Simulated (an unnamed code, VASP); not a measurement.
## One calculation of B3Ru, two programs

```
B Ru
1.0
     0.00000    2.55393    2.55393
     2.55393    0.00000    2.55393
     2.55393    2.55393    0.00000
B Ru
3 1
Cartesian
  1.2770 1.2770 1.2770
  3.8309 3.8309 3.8309
  2.5539 2.5539 2.5539
  0.0000 0.0000 0.0000
```

Change from the starting cell: species swapped into the V3Mo type (Fm-3m, No. 225).

Alike in both runs: functional PBE; k mesh 6 × 6 × 6; occupations gaussian, width 0.1 eV; no spin polarisation.

The unnamed code relaxed the structure, and its values are those at the end. VASP's run is a single point on that final structure, the one shown.

|  | VASP | unnamed code |
| --- | --- | --- |
| version | VASP 6.6.1 | unnamed code |
| potentials or method | VASP PAW PBE potentials, release 64 (B, Ru_pv) | scalar-relativistic, plane waves, PAW |
| plane-wave cutoff (eV) | 500 | 420 |
| valence electrons in the cell | 23 | 25 |

|  | VASP | unnamed code | unnamed code less VASP |
| --- | --- | --- | --- |
| gap on the k mesh at the Fermi level (eV) | none | none | - |
| pressure (GPa) | 0.0 | 0.0 | -0.03 |

A gap of «none» marks a metal or a gap that the smearing closes. The functional is the same, so the differences come from potentials, cutoffs and numerics. VASP's potentials hold 23 valence electrons a cell and the unnamed code's 25, so a difference there can come from the potentials and not from the codes.

Run times:

- unnamed code: 3.2 s of wall time on 1 thread of an Arm Neoverse V1, started by `dft run input.yaml --threads 1 --pin off --max-ram 2560MiB --backend cpu --events-out ev --progress --plain --runs-dir out`.

Each time is that of a single run on a shared host, so it is rough. The unnamed code's time covers its whole relaxation, of 4 steps. The unnamed code was a development build. These times show the scale of the cost.
